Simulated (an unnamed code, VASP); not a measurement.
**One calculation of LaO4, two programs**

INCAR

```
SYSTEM = LaO4
PREC     = Accurate       ! precision mode
ENCUT    = 600            ! plane-wave cutoff, eV
EDIFF    = 1E-6           ! SCF threshold, eV
ISMEAR   = 0              ! smearing method
SIGMA    = 0.1            ! smearing width, eV
LREAL    = .False.        ! projectors in reciprocal space
LASPH    = .True.         ! aspherical terms in the spheres
NELM     = 100            ! most SCF steps
ALGO     = Normal         ! electronic algorithm
ISIF     = 3              ! what is computed and relaxed
LWAVE    = .False.        ! write WAVECAR
LCHARG   = .False.        ! write CHGCAR
GGA      = PE             ! functional
IBRION   = 2              ! ionic algorithm
NSW      = 90             ! ionic steps
EDIFFG   = -0.04          ! ionic threshold
```

KPOINTS

```
Automatic mesh
0
Gamma
  4 4 4
  0 0 0
```

File POSCAR:

```
LaO4
1.0
    3.9284387900      0.0000000000      0.0000000000
    0.0000000000      3.9284387900      0.0000000000
    0.0000000000      0.0000000000      4.6348574900
La O
1 4
Direct
    0.5000000000      0.5000000000      0.0000000000
    0.5000000000      0.5000000000      0.3413856100
    0.5000000000      0.5000000000      0.6586143900
    0.0000000000      0.5000000000      0.6311259300
    0.5000000000      0.0000000000      0.3688740700
```

Input for the unnamed code:

```yaml
crystal:
  lattice:
    - [3.92843879, 0.0, 0.0]
    - [0.0, 3.92843879, 0.0]
    - [0.0, 0.0, 4.63485749]
  atoms:
    - { symbol: La, position: [0.5, 0.5, 0.0] }
    - { symbol: O, position: [0.5, 0.5, 0.34138561] }
    - { symbol: O, position: [0.5, 0.5, 0.65861439] }
    - { symbol: O, position: [0.0, 0.5, 0.63112593] }
    - { symbol: O, position: [0.5, 0.0, 0.36887407] }
basis:
  ecutwfc: 420
kpoints:
  mp_grid: { grid: [4, 4, 4] }
hamiltonian:
  xc: pbe
scf:
  occupations: { method: gaussian, width: 0.1 }
  lower_state_search: "off"
output:
  forces: true
  stress: true
  eigenvalues: true
relax:
  adjacent_minimum: "off"
  f_tol: 0.04
  max_steps: 70
  cell: { stress_tol: 0.4 }
```

Alike in both runs: task relaxation of cell and atoms; functional PBE; k mesh 4 × 4 × 4; occupations gaussian, width 0.1 eV; no spin polarisation.

|  | VASP | unnamed code |
| --- | --- | --- |
| version | VASP 6.6.1 | unnamed code |
| potentials or method | VASP PAW PBE potentials, release 64 (La, O) | scalar-relativistic, plane waves, PAW |
| plane-wave cutoff (eV) | 600 | 420 |
| valence electrons in the cell | 35 | 35 |

VASP gave:

* gap on the k mesh at the Fermi level, each at its own relaxed structure (eV): none
* relaxed volume (Å³/atom): 20.86
* relaxed length of the cell vector where the two differ most in proportion (Å): 6.179

Q: What did the unnamed code give for the same quantities?

A: gap on the k mesh at the Fermi level, each at its own relaxed structure (eV): none; relaxed volume (Å³/atom): 22.05; relaxed length of the cell vector where the two differ most in proportion (Å): 6.639.

A gap of «none» marks a metal or a gap that the smearing closes. One of these differences is far larger than is usual between the two programs; its cause wasn't traced.

The k mesh is coarse, so the values compare programs but aren't converged. Spin-orbit coupling is off throughout. Noted on VASP's run: the volume moved by over 15 %.

Cost of the runs:

|  | unnamed code | VASP |
| --- | --- | --- |
| wall time | 87 s | not given |
| run on | 1 thread | 1 core |
| processor | AMD EPYC 7R43 (Zen 3) | Intel Xeon 8259CL |
| launch command | `dft run input.yaml --threads 1 --pin off --max-ram 2560MiB --backend cpu --events-out ev --progress --plain --runs-dir out` | `mpirun -np 1 vasp_std > vasp.out` |

Each time is that of a single run on a host shared with other jobs, which can slow it. The unnamed code's time covers its whole relaxation, of 22 steps. The unnamed code was a development build. These times show the scale of the cost.
